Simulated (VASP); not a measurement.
Runs of VASP 6.6.1 on Ba2ZnP2. The structure is that of space group P4_2/mcm (No. 132), or close to it. The cells are those of the table. 

```tsv
task	cell	k mesh	cutoff (eV)	smearing	gap on the mesh (eV)	pressure (GPa)	largest force (eV/Å)
relaxation of cell and atoms	relaxed from a = 5.435, b = 5.435, c = 8.583 Å, 10 atoms	3 × 3 × 2	600	gaussian 0.2 eV	(c)	-0.2	0.06
single point	a = 6.741, b = 6.741, c = 6.436 Å, 10 atoms	3 × 3 × 2	520	gaussian 0.2 eV	0.74	(a)	(b)
single point	a = 6.464, b = 6.712, c = 6.712 Å, 10 atoms	2 × 2 × 2	520	gaussian 0.1 eV	0.71	0.5	0.26
single point	a = 6.399, b = 6.723, c = 6.721 Å, angles 89.9, 90.0, 89.9°, 10 atoms	2 × 2 × 2	520	gaussian 0.1 eV	0.69	0.6	0.08
```

Alike in all rows: level PBE; potentials or basis VASP PAW PBE potentials, release 64 (Ba_sv, Zn, P); no spin polarisation.

Problem. Fill in the values left out.

Solution. (a) 0.4; (b) 0.16; (c) 0.70.

Caveats: some runs use coarse meshes; spin-orbit coupling is left out, which moves the levels of the heavy elements; the relaxation stopped at a loose force limit of 0.08 eV/Å, so its end isn't a converged minimum (some runs).

A k mesh can miss the band edges, and the runs leave out spin-orbit coupling on Ba.

Wall times with 10 atoms in the input: PBE single point (3 runs), 74 to 89 s each; PBE cell relaxation, 16 min. They ran on one MPI rank of AMD EPYC 9R14 (Zen 4). Launch command: `mpirun -np 1 vasp_std > vasp.out`. The times give a sense of scale, and aren't a controlled comparison. The hosts were shared with other jobs.
